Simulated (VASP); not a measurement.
# TlO2 (P4/nmm) in VASP: notebook

Runs on TlO2. Level: r2SCAN. Tasks: single point.

Everything below comes from runs of VASP 6.6.1. Logs are shortened: lines on timing, memory, paths and dates and some standing lists are left out, and cuts for length are marked.

### 1 The cell of the first run

It takes space group P4/nmm (No. 129, tetragonal). Conventional cell: a = 3.279 Å, b = 3.279 Å, c = 6.528 Å, α = 90.00°, β = 90.00°, γ = 90.00°. Within 3.0 Å of Tl (site symmetry 4mm) lie 9 O at 2.29 to 2.46 Å. Within 3.1 Å of O (site symmetry -4m2) lie 8 O at 2.32 to 2.92 Å and 4 Tl at 2.46 Å. Within 3.0 Å of O (site symmetry 4mm) lie 5 Tl at 2.29 to 2.39 Å and 8 O at 2.88 to 2.92 Å.

### 2 Single point, r2SCAN

Contents of POSCAR:

```
TlO2
1.0
    3.2794790334      0.0000000000      0.0000000000
    0.0000000000      3.2794790334      0.0000000000
    0.0000000000      0.0000000000      6.5283939334
Tl O
2 4
Direct
    0.0000000000      0.5000000000      0.7197625127
    0.5000000000      0.0000000000      0.2802374873
    0.0000000000      0.0000000000      0.0000000000
    0.5000000000      0.5000000000      0.0000000000
    0.0000000000      0.5000000000      0.3695323059
    0.5000000000      0.0000000000      0.6304676941
```

Contents of INCAR.step1:

```
  PREC = Accurate
  ENCUT = 520
  ISMEAR = 0
  SIGMA = 0.1
  LREAL = False
  LASPH = True
  NELM = 100
  NBANDS = 34
  GGA = PE
  ALGO = Normal
  EDIFF = 1E-4
  LWAVE = True
  LCHARG = False
```

Contents of INCAR.step2:

```
  PREC = Accurate
  ENCUT = 520
  EDIFF = 1E-6
  ISMEAR = 0
  SIGMA = 0.1
  LREAL = False
  LASPH = True
  NELM = 100
  ALGO = Normal
  ISIF = 2
  LWAVE = False
  LCHARG = True
  METAGGA = R2SCAN
  LMIXTAU = True
  LELF = True
  LVHAR = True
  NBANDS = 34
  ISTART = 1
```

Contents of KPOINTS:

```
Automatic mesh
0
Gamma
  4 4 4
```

Potentials or basis: VASP PAW PBE potentials, release 64 (Tl_d, O).

Launch:

```console
cat potpaw_PBE.64/Tl_d/POTCAR potpaw_PBE.64/O/POTCAR > POTCAR
cp INCAR.step1 INCAR
mpirun -np 1 vasp_std > vasp.out
cp INCAR.step2 INCAR
mpirun -np 1 vasp_std > vasp.out
```

OUTCAR:

```text
PREC = Accurate
   ENCUT = 520
   EDIFF = 1E-6
   ISMEAR = 0
   LREAL = False
   LASPH = True
   NELM = 100
   ISIF = 2
   METAGGA = R2SCAN
   ISTART = 1

 ion  position               nearest neighbor table
   1  0.000  0.500  0.720-   5 2.29   6 2.39   6 2.39   6 2.39   6 2.39   3 2.46   4 2.46   4 2.46
                             3 2.46   2 3.69   2 3.69   2 3.69   2 3.69
   2  0.500  0.000  0.280-   6 2.29   5 2.39   5 2.39   5 2.39   5 2.39   3 2.46   3 2.46   4 2.46
                             4 2.46   1 3.69   1 3.69   1 3.69   1 3.69
   3  0.000  0.000  0.000-   1 2.46   2 2.46   1 2.46   2 2.46
   4  0.500  0.500  0.000-   1 2.46   2 2.46   2 2.46   1 2.46
   5  0.000  0.500  0.370-   1 2.29   2 2.39   2 2.39   2 2.39   2 2.39
   6  0.500  0.000  0.630-   2 2.29   1 2.39   1 2.39   1 2.39   1 2.39

  LATTYP: Found a simple tetragonal cell.
 ALAT       =     3.2794790334
 C/A-ratio  =     1.9906801864

  Lattice vectors:

 A1 = (   3.2794790334,   0.0000000000,   0.0000000000)
 A2 = (   0.0000000000,   3.2794790334,   0.0000000000)
 A3 = (   0.0000000000,   0.0000000000,   6.5283939334)

Analysis of symmetry for initial positions (statically):
=====================================================================
 Subroutine PRICEL returns:
 Original cell was already a primitive cell.

 Routine SETGRP: Setting up the symmetry group for a
 simple tetragonal supercell.

 Subroutine GETGRP returns: Found 16 space group operations
 (whereof  8 operations were pure point group operations)
 out of a pool of 16 trial point group operations.

The static configuration has the point symmetry D_2d.
 The point group associated with its full space group is D_4h.

Analysis of symmetry for dynamics (positions and initial velocities):
=====================================================================
 Subroutine PRICEL returns:
 Original cell was already a primitive cell.

 Routine SETGRP: Setting up the symmetry group for a
 simple tetragonal supercell.

 Subroutine GETGRP returns: Found 16 space group operations
 (whereof  8 operations were pure point group operations)
 out of a pool of 16 trial point group operations.

The dynamic configuration has the point symmetry D_2d.
 The point group associated with its full space group is D_4h.

 Subroutine INISYM returns: Found 16 space group operations
 (whereof  8 operations are pure point group operations),
 and found     1 'primitive' translations

[... 98 lines left out ...]
   NSW    =      0    number of steps for IOM
   IBRION =     -1    ionic relax: 0-MD 1-quasi-New 2-CG
   NFREE  =      0    steps in history (QN), initial steepest desc. (CG)
   ISIF   =      2    stress and relaxation
   ISYM   =      2    0-nonsym 1-usesym 2-fastsym
   POTIM  = 0.5000    time-step for ionic-motion
   TEBEG  =    0.0;   TEEND  =   0.0 temperature during run
   PSTRESS=    0.0 pullay stress
   NELECT =      50.0000    total number of electrons
   NUPDOWN=      -1.0000    fix difference up-down
   EMIN   =  10.00;   EMAX   =-10.00  energy-range for DOS
   EFERMI =   0.00;   METHOD = LEGACY
   ISMEAR =     0;   SIGMA  =   0.10  broadening in eV -4-tet -1-fermi 0-gaus
   EFERMI_NEDOS =   21; number of points for ismear=-14 and -15
   IALGO  =     38    algorithm
   IMIX   =      4    mixing-type and parameters
     AMIX     =   0.40;   BMIX     =  1.00
     AMIX_MAG =   1.60;   BMIX_MAG =  1.00
  volume/ion in A,a.u.               =      11.70        78.97
  Fermi-wavevector in a.u.,A,eV,Ry     =   1.461929  2.762644 29.078848  2.137235
  Thomas-Fermi vector in A             =   2.578202
   LORBIT       =      0    0 simple, 1 ext, 2 COOP (PROOUT), +10 PAW based schemes
   METAGGA = R2SCAN    functional components
   LHFCALC =     F    Hartree Fock is set to
   AEXX    =    0.0000 exact exchange contribution
   IVDW    =     0    specifies the selected vdW correction
   LEPSILON=     F    determine dielectric tensor
   LRPA    =     F    only Hartree local field effects (RPA)
 non-spin polarized calculation
 Gauss-broadening in eV      SIGMA  =   0.10
  energy-cutoff  :      520.00
  volume of cell :       70.21
 maximum number of plane-waves:      1920
   NGX = 13   NGY = 13   NGZ = 25

 number of electron      49.9999985 magnetization

 Free energy of the ion-electron system (eV)
  ---------------------------------------------------
  ext. energy  EPLUGINS =         0.00000000
  ---------------------------------------------------
  free energy    TOTEN  =      -130.84016102 eV

  energy without entropy =     -130.83555921  energy(sigma->0) =     -130.83786011

 E-fermi :   5.5815     XC(G=0): -12.6598

 val. band max:        5.4915506332   @ k =   0.2500   0.0000   0.0000
 cond. band min:       5.8753443022   @ k =   0.5000   0.2500   0.5000
 fundamental gap:      0.3837936690
 Fermi energy:         5.5814972430

 k-point     1 :       0.0000    0.0000    0.0000
  band No.  band energies     occupation
      1     -14.2677      2.00000
      2     -12.8240      2.00000
      3     -12.1758      2.00000
      4     -10.9624      2.00000
      5      -5.1149      2.00000
      6      -4.9199      2.00000
[... 655 lines left out ...]
     33      18.0522      0.00000
     34      18.0522      0.00000

------------------------ aborting loop because EDIFF is reached ----------------------------------------

  FORCE on cell =-STRESS in cart. coord.  units (eV):
  Direction    XX          YY          ZZ          XY          YZ          ZX
  --------------------------------------------------------------------------------------
  -------------------------------------------------------------------------------------
  Total        0.2853035      0.2853035      0.3952165      0.0000000      0.0000000      0.0000000
  in kB        6.5103092      6.5103092      9.0184029      0.0000000      0.0000000      0.0000000
  external PRESSURE =       7.3463404 kB  Pullay stress =       0.0000000 kB

 VOLUME and BASIS-vectors are now :
 -----------------------------------------------------------------------------
  energy-cutoff  :      520.00
  volume of cell :       70.21
      direct lattice vectors                 reciprocal lattice vectors
     3.279479033  0.000000000  0.000000000     0.304926481  0.000000000  0.000000000
     0.000000000  3.279479033  0.000000000     0.000000000  0.304926481  0.000000000
     0.000000000  0.000000000  6.528393933     0.000000000  0.000000000  0.153177031

 POSITION                                       TOTAL-FORCE (eV/Angst)
 -----------------------------------------------------------------------------------
      0.00000      1.63974      4.69889        -0.000000      0.000000      0.006537
      1.63974      0.00000      1.82950        -0.000000     -0.000000     -0.006537
      0.00000      0.00000      0.00000        -0.000000     -0.000000      0.000000
      1.63974      1.63974      0.00000         0.000000     -0.000000      0.000000
      0.00000      1.63974      2.41245         0.000000     -0.000000     -0.017537
      1.63974      0.00000      4.11594        -0.000000     -0.000000      0.017537
 -----------------------------------------------------------------------------------
    total drift:                                0.000000     -0.000000     -0.000000

  FREE ENERGIE OF THE ION-ELECTRON SYSTEM (eV)
  ---------------------------------------------------
  free  energy   TOTEN  =      -130.8401610207 eV

  energy  without entropy=     -130.8355592067  energy(sigma->0) =     -130.83786011
```

OSZICAR.step1:

```text
N       E                     dE             d eps       ncg     rms          rms(c)
DAV:   1     0.335220586156E+03    0.33522E+03   -0.27975E+04  1224   0.148E+03
DAV:   2    -0.124670997244E+02   -0.34769E+03   -0.33437E+03  1414   0.367E+02
DAV:   3    -0.280992861511E+02   -0.15632E+02   -0.15426E+02  1366   0.754E+01
DAV:   4    -0.282036093366E+02   -0.10432E+00   -0.10419E+00  1396   0.663E+00
DAV:   5    -0.282043189762E+02   -0.70964E-03   -0.70959E-03  1386   0.552E-01    0.205E+01
DAV:   6    -0.246106640087E+02    0.35937E+01   -0.10624E+01  1352   0.325E+01    0.187E+01
DAV:   7    -0.248709543251E+02   -0.26029E+00   -0.34734E+00  1492   0.152E+01    0.143E+01
DAV:   8    -0.242898702890E+02    0.58108E+00   -0.11164E+00  1452   0.670E+00    0.780E+00
DAV:   9    -0.242528909599E+02    0.36979E-01   -0.66009E-01  1414   0.583E+00    0.167E+00
DAV:  10    -0.242197545471E+02    0.33136E-01   -0.14305E-01  1424   0.243E+00    0.348E-01
DAV:  11    -0.242200634514E+02   -0.30890E-03   -0.20943E-02  1280   0.796E-01    0.157E-01
DAV:  12    -0.242197014473E+02    0.36200E-03   -0.10941E-03  1268   0.222E-01    0.406E-02
DAV:  13    -0.242197278990E+02   -0.26452E-04   -0.96568E-05   664   0.632E-02
   1 F= -.24219728E+02 E0= -.24217487E+02  d E =-.448199E-02
```

Wall time 2.5 min (1 thread of Oxide Virtual Turin-like, shared host); peak memory 0.16 GiB.

Results:

```yaml
Free_energy: -130.8402 eV
Pressure: 0.7 GPa
Largest_force: 0.018 eV/Å
Band_gap_on_the_k_mesh: zero (bands 25 and 26 overlap by 1.65 eV)
```

Forces on the atoms (eV/Å):
```
Tl   0.000  0.000  0.007
Tl   0.000  0.000 -0.007
O    0.000  0.000  0.000
O    0.000  0.000  0.000
O    0.000  0.000 -0.018
O    0.000  0.000  0.018
```

Levels at points of the mesh, in eV from the Fermi level:
```csv
k point,band 21,band 22,band 23,band 24,band 25,band 26,band 27,band 28,band 29,band 30
"(0.00, 0.00, 0.00)",-1.50,-1.38,-1.38,-1.05,-1.03,0.56,0.56,3.03,9.72,11.73
"(0.50, 0.00, 0.00)",-1.62,-1.62,-0.61,-0.61,-0.53,-0.53,4.40,4.40,7.27,7.27
"(0.50, 0.50, 0.00)",-2.41,-2.41,-0.83,-0.83,1.12,1.12,2.48,2.48,9.76,9.76
"(0.00, 0.00, 0.50)",-2.23,-1.21,-1.21,-1.06,0.56,0.56,1.96,2.30,9.78,10.44
"(0.50, 0.00, 0.50)",-1.61,-1.61,-0.63,-0.63,-0.47,-0.47,4.29,4.29,6.96,6.96
"(0.50, 0.50, 0.50)",-2.05,-2.05,-1.10,-1.10,1.12,1.12,1.82,1.82,9.28,9.28
```

Caveat: the k points lie up to 0.48 Å⁻¹ apart, too coarse for converged energies and pressures of a metal; the PAW data sets were made with another functional, which shifts forces and pressure a little; spin-orbit coupling is left out, which moves the levels of the heavy elements.

### 3 Single point, r2SCAN

Contents of POSCAR:

```
TlO2
1.0
    3.2801706000      0.0000000000      0.0000000000
    0.0000000000      3.2801706000      0.0000000000
    0.0000000000      0.0000000000      6.5216169454
Tl O
2 4
Direct
    0.0000000000      0.5000000000      0.7200808439
    0.5000000000      0.0000000000      0.2799191561
    0.0000000000      0.0000000000      0.0000000000
    0.5000000000      0.5000000000      0.0000000000
    0.0000000000      0.5000000000      0.3697002512
    0.5000000000      0.0000000000      0.6302997488
```

Contents of INCAR.step1:

```
  ALGO = Normal
  EDIFF = 1E-4
  ENCUT = 520
  GGA = PE
  ISMEAR = 0
  LASPH = T
  LCHARG = F
  LREAL = F
  LWAVE = T
  NBANDS = 34
  NELM = 80
  PREC = Accurate
  SIGMA = 0.1
```

Contents of INCAR.step2:

```
  ALGO = Normal
  EDIFF = 1E-7
  ENCUT = 520
  ISIF = 2
  ISMEAR = 0
  ISTART = 1
  LASPH = T
  LCHARG = F
  LMIXTAU = T
  LREAL = F
  LWAVE = F
  METAGGA = R2SCAN
  NBANDS = 34
  NELM = 80
  PREC = Accurate
  SIGMA = 0.1
```

Contents of KPOINTS:

```
k-points
0
Gamma
  12 12 6
```

Potentials or basis: VASP PAW PBE potentials, release 64 (Tl_d, O).

Launch:

```console
cat potpaw_PBE.64/Tl_d/POTCAR potpaw_PBE.64/O/POTCAR > POTCAR
cp INCAR.step1 INCAR
mpirun -np 1 vasp_std > vasp.out
cp INCAR.step2 INCAR
mpirun -np 1 vasp_std > vasp.out
```

It took 15 min on 1 thread of Oxide Virtual Turin-like, shared host; peak memory 0.29 GiB.

The run converged. Its results:

```
Free energy            : -130.8655 eV
Pressure               : 0.7 GPa
Largest force          : 0.013 eV/Å
Band gap on the k mesh : zero (bands 25 and 26 overlap by 1.67 eV)
```

Forces on the atoms (eV/Å):
```
Tl   0.000  0.000  0.005
Tl   0.000  0.000 -0.005
O    0.000  0.000  0.000
O    0.000  0.000  0.000
O    0.000  0.000 -0.013
O    0.000  0.000  0.013
```

Stress tensor (GPa, compression positive):
```
0.65 0.00 0.00
0.00 0.65 0.00
0.00 0.00 0.89
```

Levels at points of the mesh, in eV from the Fermi level:
```
           k point  band 23  band 24  band 25  band 26  band 27  band 28
(0.00, 0.00, 0.00)    -1.41    -1.07    -1.05     0.55     0.55     3.02
(0.50, 0.00, 0.00)    -0.64    -0.64    -0.56    -0.56     4.37     4.37
(0.50, 0.50, 0.00)    -0.85    -0.85     1.11     1.11     2.46     2.46
(0.00, 0.00, 0.50)    -1.24    -1.07     0.55     0.55     1.95     2.28
(0.50, 0.00, 0.50)    -0.67    -0.67    -0.50    -0.50     4.27     4.27
(0.50, 0.50, 0.50)    -1.12    -1.12     1.11     1.11     1.80     1.80
```

Caveat: the PAW data sets were made with another functional, which shifts forces and pressure a little; spin-orbit coupling is left out, which moves the levels of the heavy elements.

The gap in the log of VASP goes by the Fermi energy; the results here count the filled bands.